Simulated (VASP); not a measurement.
ZnO, 2 atoms in the cell. The cell holds a slab with vacuum, 2 atoms: a = 3.192 Å, b = 3.192 Å, c = 28.000 Å, α = 90.00°, β = 90.00°, γ = 120.00°. 

```yaml
Program: VASP 6.6.1
Task: single point
Functional: PBE
Dispersion: D3(BJ)
Potentials_or_basis: VASP PAW PBE potentials, release 64 (Zn, O)
Cutoff: 520 eV
k_mesh: 9 × 9 × 1
Occupations: gaussian, width 0.02 eV
Spin: no spin polarisation
Dipole_correction: yes
Further_INCAR_settings: ALGO = Normal; EDIFF = 1e-06; NBANDS = 16; NELMDL = -8
```

Potentials or basis: VASP PAW PBE potentials, release 64 (Zn, O).

Run with:

```console
$ cat potpaw_PBE.64/Zn/POTCAR potpaw_PBE.64/O/POTCAR > POTCAR
$ mpirun -np 1 vasp_std > vasp.out
```

Hardware: 1 thread of Intel Xeon 8481C, with other jobs on the host.

Q: Estimate the wall time of this run.

A: It took 100 s on 1 thread of Intel Xeon 8481C, on a shared host, peak memory 0.36 GiB. Counts: scf iterations 26, k points 12.
